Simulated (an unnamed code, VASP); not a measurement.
CoSi2 in VASP and in the unnamed code

File INCAR:

```
PREC     = Accurate       # precision mode
ENCUT    = 520            # plane-wave cutoff, eV
EDIFF    = 1E-6           # SCF threshold, eV
ISMEAR   = 1              # smearing method
SIGMA    = 0.1            # smearing width, eV
LREAL    = False          # projectors in reciprocal space
LASPH    = True           # aspherical terms in the spheres
NELM     = 120            # most SCF steps
ALGO     = Normal         # electronic algorithm
ISIF     = 2              # what is computed and relaxed
LWAVE    = False          # write WAVECAR
LCHARG   = False          # write CHGCAR
LDIPOL   = True         
IDIPOL   = 3            
DIPOL    = 0.5 0.5 0.698
GGA      = PE             # functional
NBANDS   = 26             # bands
GGA_COMPAT= False        
NELMDL   = -8
```

KPOINTS

```
Automatic mesh
0
Gamma
  12 12 1
```

Contents of POSCAR:

```
CoSi2
1.0
    3.6174699773      0.0000000000      0.0000000000
   -1.8087349886      3.1328208978      0.0000000000
    0.0000000000      0.0000000000     27.5292763033
Si Co
4 2
Direct
    0.0000000000      0.0000000000      0.5961987307
    0.3333333333      0.6666666667      0.6744181435
    0.6666666667      0.3333333333      0.7265263687
    0.0000000000      0.0000000000      0.7884063323
    0.6666666667      0.3333333333      0.6419125225
    0.3333333333      0.6666666667      0.7598890661
```

Input for the unnamed code:

```yaml
crystal:
  lattice:
    - [3.6174699773, 0.0, 0.0]
    - [-1.8087349886, 3.1328208978, 0.0]
    - [0.0, 0.0, 27.5292763033]
  atoms:
    - { symbol: Si, position: [0.0, 0.0, 0.5961987307] }
    - { symbol: Co, position: [0.6666666667, 0.3333333333, 0.6419125225] }
    - { symbol: Si, position: [0.3333333333, 0.6666666667, 0.6744181435] }
    - { symbol: Si, position: [0.6666666667, 0.3333333333, 0.7265263687] }
    - { symbol: Co, position: [0.3333333333, 0.6666666667, 0.7598890661] }
    - { symbol: Si, position: [0.0, 0.0, 0.7884063323] }
basis:
  ecutwfc: 420
kpoints:
  mp_grid: { grid: [12, 12, 1] }
hamiltonian:
  xc: pbe
  pseudopotentials: { kind: paw, paw: { folder: soft_1 } }
scf:
  occupations: { method: methfessel_paxton, width: 0.1 }
  n_extra_bands: 10
  max_iter: 160
output:
  forces: true
  eigenvalues: true
  write_density: true
  write_potential: true
  elf: true
  volumetric_format: npy
efield:
  axis: 3
  dipole_correction: true
```

Alike in both runs: task single point; functional PBE; k mesh 12 × 12 × 1; occupations methfessel-paxton of order 1, width 0.1 eV; no spin polarisation.

```csv
,VASP,unnamed code
version,VASP 6.6.1,unnamed code
potentials or method,"VASP PAW PBE potentials, release 64 (Si, Co)","scalar-relativistic, plane waves, PAW"
plane-wave cutoff (eV),520,420
valence electrons in the cell,34,50
```

VASP gave:

```
gap on the k mesh at the Fermi level (eV) : none
rms of the force components (eV/Å)        : 0.592
```

Q: Which values does the unnamed code return?

A: gap on the k mesh at the Fermi level (eV): none; rms of the force components (eV/Å): 0.599.

A gap of «none» marks a metal or a gap that the smearing closes. The functional is the same, so the differences come from potentials, cutoffs and numerics. VASP's potentials hold 34 valence electrons a cell and the unnamed code's 50, so a difference there can come from the potentials and not from the codes. The unnamed code's warnings: vacuum below fermi, xc potential rough in thin density.

How long it took:

|  | VASP | unnamed code |
| --- | --- | --- |
| wall time | not given | 8.5 s |
| run on | 1 core | 4 threads |
| processor | Intel Xeon 8259CL | Intel Xeon 6975P-C (Granite Rapids) |
| launch command | `mpirun -np 1 vasp_std > vasp.out` | `dft run input.yaml --threads 4 --pin off --max-ram 12288MiB --backend cpu --events-out ev --progress --plain --runs-dir out` |

Each run was timed once on a host shared with other jobs, which can slow it. A time includes anything else that the run computed. The unnamed code was a development build. These times show the scale of the cost.
